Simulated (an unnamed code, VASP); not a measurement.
This is a calculation of CdSe for VASP 6.6.1.

POSCAR

```
CdSe
1.0
    0.0000000000      3.1106741371      3.1106741371
    3.1106741371      0.0000000000      3.1106741371
    3.1106741371      3.1106741371      0.0000000000
Cd Se
1 1
Direct
    0.0000000000      0.0000000000      0.0000000000
    0.2500000000      0.2500000000      0.2500000000
```

INCAR.step1

```
SYSTEM = CdSe
ALGO = Normal ; EDIFF = 1E-4
ENCUT = 520 ; GGA = PE
ISMEAR = -1 ; LASPH = .True.
LCHARG = .False. ; LREAL = .False.
LWAVE = .True. ; NBANDS = 16
NELM = 100 ; PREC = Accurate
SIGMA = 0.05
```

The input INCAR.step2:

```
SYSTEM = CdSe
ALGO = Normal ; BPARAM = 11.95
CPARAM = 0.0093 ; EDIFF = 1E-6
ENCUT = 520 ; ISIF = 2
ISMEAR = -1 ; ISTART = 1
IVDW_NL = 2 ; LASPH = .True.
LCHARG = .False. ; LMIXTAU = .True.
LREAL = .False. ; LUSE_VDW = .True.
LWAVE = .False. ; METAGGA = R2SCAN
NBANDS = 16 ; NELM = 100
PREC = Accurate ; SIGMA = 0.05
```

The input KPOINTS:

```
k-points
0
Gamma
  8 8 8
  0 0 0
```

Potentials or basis: VASP PAW PBE potentials, release 64 (Cd, Se).

Command:

```console
$ cat potpaw_PBE.64/Cd/POTCAR potpaw_PBE.64/Se/POTCAR > POTCAR
$ cp INCAR.step1 INCAR
$ mpirun -np 1 vasp_std > vasp.out
$ cp INCAR.step2 INCAR
$ mpirun -np 1 vasp_std > vasp.out
```

Question: Set up the same calculation for the unnamed code. Potentials there: unnamed-code PAW.

Answer: As run (the cutoff follows the program's own potentials):

The input input.yaml:

```yaml
crystal:
  lattice:
    - [0.0, 3.1106741371, 3.1106741371]
    - [3.1106741371, 0.0, 3.1106741371]
    - [3.1106741371, 3.1106741371, 0.0]
  atoms:
    - { symbol: Cd, position: [0.0, 0.0, 0.0] }
    - { symbol: Se, position: [0.25, 0.25, 0.25] }
hamiltonian:
  xc: r2scan
  pseudopotentials: { kind: paw }
  dispersion: rvv10
kpoints:
  mp_grid: { grid: [8, 8, 8] }
scf:
  occupations: { method: fermi_dirac, width: 0.05 }
output:
  forces: true
  stress: true
  eigenvalues: true
```

Potentials or basis: unnamed-code PAW.

The run is started by

```console
$ dft run input.yaml --threads 2 --pin off --max-ram 5120MiB --backend cpu --events-out ev --progress --plain --runs-dir out
```

Both were run:

|  | VASP | unnamed code | unnamed code less VASP |
| --- | --- | --- | --- |
| gap on the k mesh at the Fermi level (eV) | 0.88 | 0.89 | +0.011 |
| least direct gap on the mesh (eV) | 0.88 | 0.89 | +0.011 |
| pressure (GPa) | -2.5 | -2.8 | -0.31 |

VASP's potentials were made for PBE, not for r2SCAN. VASP's potentials hold 18 valence electrons a cell and the unnamed code's 36, so a difference there can come from the potentials and not from the codes.

Run times:

- unnamed code: 3.6 s of wall time on 2 threads of an Intel Xeon 6975P-C (Granite Rapids), started by `dft run input.yaml --threads 2 --pin off --max-ram 5120MiB --backend cpu --events-out ev --progress --plain --runs-dir out`.

Each time is that of a single run on a shared host, so it is rough. A run may also have computed things that aren't shown. The unnamed code was a development build. These times show the scale of the cost.
